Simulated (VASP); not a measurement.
A run of VASP 6.6.1:

INCAR

```
SYSTEM = Cs2AgBiBr6
  PREC = Accurate
  ENCUT = 600
  EDIFF = 1E-6
  ISMEAR = -1
  SIGMA = 0.02
  LREAL = .False.
  LASPH = .True.
  NELM = 100
  ALGO = Normal
  ISIF = 3
  LWAVE = .False.
  LCHARG = .False.
  GGA = PE
  IBRION = 2
  NSW = 80
  EDIFFG = -0.005
```

Contents of KPOINTS:

```
regular mesh
0
Gamma
  4 4 4
  0 0 0
```

Contents of POSCAR:

```
Cs2AgBiBr6
1.0
    0.0000000000      5.6161000000      5.6161000000
    5.6161000000      0.0000000000      5.6161000000
    5.6161000000      5.6161000000      0.0000000000
Cs Ag Bi Br
2 1 1 6
Direct
    0.2500000000      0.2500000000      0.2500000000
    0.7500000000      0.7500000000      0.7500000000
    0.5000000000      0.5000000000      0.5000000000
    0.0000000000      0.0000000000      0.0000000000
    0.2505500000      0.7494500000      0.2505500000
    0.2505500000      0.7494500000      0.7494500000
    0.7494500000      0.2505500000      0.7494500000
    0.7494500000      0.2505500000      0.2505500000
    0.2505500000      0.2505500000      0.7494500000
    0.7494500000      0.7494500000      0.2505500000
```

Potentials or basis: VASP PAW PBE potentials, release 64 (Cs_sv, Ag, Bi_d, Br).

The run is started by

```sh
$ cat potpaw_PBE.64/Cs_sv/POTCAR potpaw_PBE.64/Ag/POTCAR potpaw_PBE.64/Bi_d/POTCAR potpaw_PBE.64/Br/POTCAR > POTCAR
$ mpirun -np 1 vasp_std > vasp.out
```

Hardware: 1 thread of Intel(R) Xeon(R) Platinum 8559C (Emerald Rapids), with other jobs on the host.

Problem. Estimate the wall time of this run.

Solution. It took 13 min on 1 thread of Intel(R) Xeon(R) Platinum 8559C (Emerald Rapids), with other jobs on the host, peak memory 0.75 GiB. Counts: scf iterations 60, k points 8, ion steps 7.
